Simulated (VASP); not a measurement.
# MgS (Fm-3m) in VASP: elastic constants with revPBE+D3(BJ)

Aim: the elastic constants of MgS with revPBE+D3(BJ).

Program: VASP 6.6.1. These are calculated values, not measurements. Logs are shortened: lines on timing, memory, paths and dates and some standing lists are left out, and cuts for length are marked.

### Step 1. The cell of the first run

The structure is cubic, space group Fm-3m (No. 225). The conventional cell has a = 5.203 Å, b = 5.203 Å, c = 5.203 Å, α = 90.00°, β = 90.00°, γ = 90.00°. S (site symmetry m-3m) has 6 Mg at 2.60 Å within 3.4 Å. Within 3.4 Å of Mg (site symmetry m-3m) lie 6 S at 2.60 Å.

### Step 2. Elastic constants, revPBE+D3(BJ)

The input, INCAR:

```
  PREC = Accurate
  ENCUT = 600
  EDIFF = 1E-8
  ISMEAR = 0
  SIGMA = 0.01
  LREAL = F
  LASPH = T
  NELM = 60
  ALGO = Normal
  ISIF = 3
  LWAVE = F
  LCHARG = F
  GGA = RE
  IVDW = 12
  NBANDS = 11
  IBRION = 6
  NFREE = 2
  POTIM = 0.015
  NSW = 1
```

The input, KPOINTS:

```
regular mesh
0
Gamma
  6 6 6
```

The input, POSCAR:

```
MgS
1.0
    0.0000000000      2.6016500000      2.6016500000
    2.6016500000      0.0000000000      2.6016500000
    2.6016500000      2.6016500000      0.0000000000
S Mg
1 1
Direct
    0.5000000000      0.5000000000      0.5000000000
    0.0000000000      0.0000000000      0.0000000000
```

Potentials or basis: VASP PAW PBE potentials, release 64 (S, Mg).

Launch:

```sh
$ cat potpaw_PBE.64/S/POTCAR potpaw_PBE.64/Mg/POTCAR > POTCAR
$ mpirun -np 1 vasp_std > vasp.out
```

OUTCAR:

```text
PREC = Accurate
   ENCUT = 600
   EDIFF = 1E-8
   ISMEAR = 0
   LREAL = F
   LASPH = T
   NELM = 60
   ISIF = 3
   GGA = RE
   IVDW = 12
   IBRION = 6
   NFREE = 2
   POTIM = 0.015
   NSW = 1
 IVDW          = 12

 ion  position               nearest neighbor table
   1  0.500  0.500  0.500-   2 2.60   2 2.60   2 2.60   2 2.60   2 2.60   2 2.60
   2  0.000  0.000  0.000-   1 2.60   1 2.60   1 2.60   1 2.60   1 2.60   1 2.60

  LATTYP: Found a face centered cubic cell.
 ALAT       =     5.2033000000

  Lattice vectors:

 A1 = (   0.0000000000,   2.6016500000,   2.6016500000)
 A2 = (   2.6016500000,   0.0000000000,   2.6016500000)
 A3 = (   2.6016500000,   2.6016500000,   0.0000000000)

Analysis of symmetry for initial positions (statically):
=====================================================================
 Subroutine PRICEL returns:
 Original cell was already a primitive cell.

 Routine SETGRP: Setting up the symmetry group for a
 face centered cubic supercell.

 Subroutine GETGRP returns: Found 48 space group operations
 (whereof 48 operations were pure point group operations)
 out of a pool of 48 trial point group operations.

The static configuration has the point symmetry O_h .

Analysis of symmetry for dynamics (positions and initial velocities):
=====================================================================
 Subroutine PRICEL returns:
 Original cell was already a primitive cell.

 Routine SETGRP: Setting up the symmetry group for a
 face centered cubic supercell.

 Subroutine GETGRP returns: Found 48 space group operations
 (whereof 48 operations were pure point group operations)
 out of a pool of 48 trial point group operations.

The dynamic configuration has the point symmetry O_h .

 Subroutine INISYM returns: Found 48 space group operations
 (whereof 48 operations are pure point group operations),
 and found     1 'primitive' translations

----------------------------------------------------------------------------------------

                                     Primitive cell

  volume of cell :      35.2190
[... 353 lines left out ...]
      3       3.7990      2.00000
      4       3.7990      2.00000
      5       7.6336      0.00000
      6      11.7810      0.00000
      7      11.7810      0.00000
      8      11.7814      0.00000
      9      14.1615      0.00000
     10      14.1621      0.00000
     11      16.4014      0.00000
[... 309 lines left out ...]
 k-point    24 :       0.0000   -0.3333    0.3333
  band No.  band energies     occupation
      1      -7.2581      2.00000
      2       0.2038      2.00000
      3       0.4981      2.00000
      4       2.6671      2.00000
      5       8.3175      0.00000
      6      11.5762      0.00000
      7      12.7710      0.00000
      8      13.0910      0.00000
      9      15.6338      0.00000
     10      16.2621      0.00000
     11      20.6410      0.00000

 [... further k-points ...]

------------------------ aborting loop because EDIFF is reached ----------------------------------------

 Edisp (eV)   -1.39390

 E8    (eV) :    -0.9426
[... 25 lines left out ...]
  FREE ENERGIE OF THE ION-ELECTRON SYSTEM (eV)
  ---------------------------------------------------
  free  energy   TOTEN  =        -9.4164196498 eV

  energy  without entropy=       -9.4164196498  energy(sigma->0) =       -9.41641965

 INTERNAL STRAIN TENSORS FROM STRAINED CELLS
 ============================================

 INTERNAL STRAIN TENSOR FOR ION    1 for displacements in x,y,z  (eV/Angst):
          X           Y           Z          XY          YZ          ZX
  --------------------------------------------------------------------------------
  x     0.00000    -0.00000     0.00000    -0.00000     0.00000    -0.00000
  y    -0.00000    -0.00000     0.00000     0.00000     0.00000    -0.00000
  z     0.00000    -0.00000    -0.00000     0.00000    -0.00000    -0.00000

 INTERNAL STRAIN TENSORS FROM DISPLACED ATOMS
 ============================================

 INTERNAL STRAIN TENSOR FOR ION    1 for displacements in x,y,z  (eV/Angst):
          X           Y           Z          XY          YZ          ZX
  --------------------------------------------------------------------------------
  x     0.00000     0.00000     0.00000     0.00000     0.00000     0.00000
  y     0.00000     0.00000     0.00000     0.00000     0.00000     0.00000
  z     0.00000     0.00000     0.00000     0.00000     0.00000     0.00000

 INTERNAL STRAIN TENSOR FOR ION    2 for displacements in x,y,z  (eV/Angst):
          X           Y           Z          XY          YZ          ZX
  --------------------------------------------------------------------------------
  x     0.00000     0.00000     0.00000     0.00000     0.00000     0.00000
  y     0.00000     0.00000     0.00000     0.00000     0.00000     0.00000
  z     0.00000     0.00000     0.00000     0.00000     0.00000     0.00000

 Eigenvectors and eigenvalues of the dynamical matrix
 ----------------------------------------------------

   1 f  =    7.125351 THz    44.769903 2PiTHz  237.676137 cm-1    29.468072 meV
             X         Y         Z           dx          dy          dz
      2.601650  2.601650  2.601650     0.000000    0.656641    0.000000
      0.000000  0.000000  0.000000    -0.000000   -0.754203    0.000000
[... 21 lines left out ...]
   6 f/i=    0.000120 THz     0.000751 2PiTHz    0.003986 cm-1     0.000494 meV
             X         Y         Z           dx          dy          dz
      2.601650  2.601650  2.601650     0.661227   -0.342053    0.120834
      0.000000  0.000000  0.000000     0.575692   -0.297806    0.105203

--------------------------------------------------------------------------------------------------------

 ELASTIC MODULI CONTR FROM IONIC RELAXATION (kBar)
 Direction    XX          YY          ZZ          XY          YZ          ZX
 --------------------------------------------------------------------------------
 XX           0.0000      0.0000      0.0000      0.0000      0.0000      0.0000
 YY           0.0000      0.0000      0.0000      0.0000      0.0000      0.0000
 ZZ           0.0000      0.0000      0.0000      0.0000      0.0000      0.0000
 XY           0.0000      0.0000      0.0000      0.0000      0.0000      0.0000
 YZ           0.0000      0.0000      0.0000      0.0000      0.0000      0.0000
 ZX           0.0000      0.0000      0.0000      0.0000      0.0000      0.0000
 --------------------------------------------------------------------------------

 TOTAL ELASTIC MODULI (kBar)
 Direction    XX          YY          ZZ          XY          YZ          ZX
 --------------------------------------------------------------------------------
 XX        1460.9724    358.6962    358.6962     -0.0000      0.0000     -0.0000
 YY         358.6962   1460.9724    358.6962     -0.0000     -0.0000      0.0000
 ZZ         358.6962    358.6962   1460.9724      0.0000      0.0000      0.0000
 XY          -0.0000     -0.0000      0.0000    551.0160     -0.0000      0.0000
 YZ           0.0000     -0.0000      0.0000     -0.0000    551.0160     -0.0000
 ZX          -0.0000      0.0000      0.0000      0.0000     -0.0000    551.0160
 --------------------------------------------------------------------------------
```

OSZICAR:

```text
N       E                     dE             d eps       ncg     rms          rms(c)
DAV:   1     0.258479951319E+02    0.25848E+02   -0.37892E+03   360   0.668E+02
DAV:   2    -0.666861278523E+01   -0.32517E+02   -0.29667E+02   424   0.103E+02
DAV:   3    -0.840261486337E+01   -0.17340E+01   -0.17312E+01   443   0.249E+01
[... 203 lines left out ...]
DAV:   3    -0.802250583683E+01   -0.24104E-05   -0.74938E-05   795   0.474E-02    0.143E-02
DAV:   4    -0.802251355442E+01   -0.77176E-05   -0.16037E-05   830   0.237E-02    0.999E-03
DAV:   5    -0.802251604142E+01   -0.24870E-05   -0.26080E-06   783   0.989E-03    0.223E-03
DAV:   6    -0.802251613484E+01   -0.93417E-07   -0.37294E-07   810   0.381E-03    0.611E-04
DAV:   7    -0.802251613783E+01   -0.29924E-08   -0.73538E-08   795   0.179E-03
  17 F= -.94164196E+01 E0= -.94164196E+01  d E =-.108475E-65
```

stdout:

```text
POSCAR found type information on POSCAR S Mg
 POSCAR found :  2 types and       2 ions
 scaLAPACK will be used
 -----------------------------------------------------------------------------
|                                                                             |
|                                                                             |
|     You enforced a specific xc type in the INCAR file but a different       |
|     I HOPE YOU KNOW WHAT YOU ARE DOING!                                     |
|                                                                             |
[... 33 lines left out ...]
 Finite differences progress:
 bond charge predicted
 Finite differences progress:
 bond charge predicted
 Finite differences progress:
 bond charge predicted
 Finite differences progress:
 bond charge predicted
 Finite differences progress:
 bond charge predicted
 Finite differences progress:
```

Run time: 8.8 min. Hardware: 1 thread of AMD EPYC 7R13, shared host; peak memory 0.19 GiB.

What came out:

- Elastic constants C11, C12, C44: 142, 32, 55 GPa
- Voigt bulk modulus: 69 GPa
- Highest phonon frequency at Γ, LO-TO splitting left out: 238 cm⁻¹
- Dispersion energy per atom: -0.697 eV

Phonon frequencies in cm⁻¹ (negative: imaginary):
```csv
q point,frequencies
"(0.000, 0.000, 0.000)",0 0 0 238 238 238
```

Elastic tensor in Voigt notation (GPa, in the Cartesian axes of the cell as first typed):
```
142  32  32   0   0   0
 32 142  32   0   0   0
 32  32 142   0   0   0
  0   0   0  55   0   0
  0   0   0   0  55   0
  0   0   0   0   0  55
```

Clamped-ion elastic tensor (GPa):
```
142  32  32   0   0   0
 32 142  32   0   0   0
 32  32 142   0   0   0
  0   0   0  55   0   0
  0   0   0   0  55   0
  0   0   0   0   0  55
```

Pressure term: the cell is under a tension of 4.0 GPa (a pressure of −4.0 GPa), the mean of the first three numbers on the first "in kB" line of OUTCAR. By the convention of its IBRION = 6 tables, VASP leaves the pressure out of the nine constants of the upper-left block (C11, C12, …, C33). The slopes of stress against strain, which give the moduli and decide stability, include it. So 4.0 GPa was taken from those nine, and the others, such as C44, are unchanged. That makes C11 142 GPa in place of 146, and the Voigt bulk modulus 69 GPa in place of 73. The table in the OUTCAR excerpt is as VASP printed it.

Caveat: the cell is under stress, which shifts elastic constants; the PAW data sets were made with another functional, which shifts forces and pressure a little.
